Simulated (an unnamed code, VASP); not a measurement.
## Two plane-wave programs on Eu2MgSb2

```
Eu Mg Sb
1.0
     5.45955    0.00000    0.00000
     0.00000    5.45955    0.00000
     0.00000    0.00000    9.02833
Eu Mg Sb
2 1 2
Cartesian
  2.7298 0.0000 0.0000
  0.0000 2.7298 0.0000
  0.0000 0.0000 4.5142
  0.0000 0.0000 7.1991
  0.0000 0.0000 1.8292
```

Alike in both runs: functional PBE; k mesh 4 × 4 × 2; occupations gaussian, width 0.1 eV; collinear spin.

The unnamed code relaxed the structure, and its values are those at the end. VASP's run is a single point on that final structure, the one shown.

|  | VASP | unnamed code |
| --- | --- | --- |
| version | VASP 6.6.1 | unnamed code |
| potentials or method | VASP PAW PBE potentials, release 64 (Eu, Mg, Sb) | scalar-relativistic, plane waves, PAW |
| plane-wave cutoff (eV) | 520 | 420 |
| valence electrons in the cell | 46 | 74 |

|  | VASP | unnamed code | unnamed code less VASP |
| --- | --- | --- | --- |
| gap on the k mesh at the Fermi level (eV) | none | none | - |
| pressure (GPa) | 0.0 | 0.1 | +0.04 |
| rms of the force components (eV/Å) | 0.010 | 0.002 | -0.0079 |
| net moment per atom (μB) | 2.78 | 2.78 | 0.000 |
| size of the moment on the site where the two differ most (μB) | 6.61 | 6.85 | +0.235 |

Site moments also hang on the region over which each program counts them. A gap of «none» marks a metal or a gap that the smearing closes. The functional is the same, so the differences come from potentials, cutoffs and numerics. VASP's potentials hold 46 valence electrons a cell and the unnamed code's 74, so a difference there can come from the potentials and not from the codes.

Neither program's run includes spin-orbit coupling.

How long it took:

|  | unnamed code | VASP |
| --- | --- | --- |
| wall time | 270 s | not given |
| run on | 1 thread | 1 core |
| processor | Arm Neoverse V1 | Intel Xeon Platinum 8259CL (Skylake/Cascade Lake) |
| launch command | `dft run input.yaml --threads 1 --pin off --max-ram 2048MiB --backend cpu --events-out ev --progress --plain --runs-dir out` | `mpirun -np 1 vasp_std > vasp.out` |

Each time is that of a single run on a shared host, so it is rough. The unnamed code's time covers its whole relaxation, of 12 steps. The unnamed code was a development build.
